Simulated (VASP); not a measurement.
Input of a VASP 6.6.1 run:

POSCAR

```
Pt
1.0
    2.7606656158      0.0000000000      0.0000000000
   -1.3803328079      2.3908065546      0.0000000000
    0.0000000000      0.0000000000      4.7921340000
Pt
2
Direct
    0.3333333333      0.6666666667      0.2500000000
    0.6666666667      0.3333333333      0.7500000000
```

The input INCAR.step1:

```
PREC = Accurate ; ENCUT = 520
EDIFF = 1E-5 ; ISMEAR = -1
SIGMA = 0.05 ; LREAL = F
LASPH = T ; NELM = 80
ALGO = Normal ; ISIF = 2
LWAVE = T ; LCHARG = F
GGA = PE ; NBANDS = 17
```

Contents of INCAR.step2:

```
PREC = Accurate ; ENCUT = 520
EDIFF = 1E-7 ; ISMEAR = -1
SIGMA = 0.05 ; LREAL = F
LASPH = T ; NELM = 80
ALGO = Normal ; ISIF = 2
LWAVE = F ; LCHARG = F
GGA = PE ; LHFCALC = T
AEXX = 1.0 ; ALDAC = 0.0
AGGAC = 0.0 ; PRECFOCK = Normal
ISTART = 1 ; NBANDS = 17
```

Contents of KPOINTS:

```
Automatic mesh
0
Gamma
  6 6 3
```

Potentials or basis: VASP PAW PBE potentials, release 64 (Pt).

The run is started by

```console
$ cat potpaw_PBE.64/Pt/POTCAR > POTCAR
$ cp INCAR.step1 INCAR
$ mpirun -np 1 vasp_std > vasp.out
$ cp INCAR.step2 INCAR
$ mpirun -np 1 vasp_std > vasp.out
```

Question: Predict the band gap on the k mesh.

Answer: Zero (bands 10 and 11 overlap by 6.08 eV).

Question: Predict the pressure.

Answer: -1.8 GPa.

Stress tensor (GPa, compression positive):
```
-4.88  0.00  0.00
 0.00 -4.88  0.00
 0.00  0.00  4.48
```

Caveat: the k points lie up to 0.44 Å⁻¹ apart, too coarse for converged energies and pressures of a metal; the PAW data sets were made with another functional, which shifts forces and pressure a little; spin-orbit coupling is left out, which moves the levels of the heavy elements.

Run time: the HF single point behind this (2 atoms in its input) took 14 min of wall time on one MPI rank of Intel Xeon 6975P-C (Granite Rapids). The host was shared, so the time is rough.
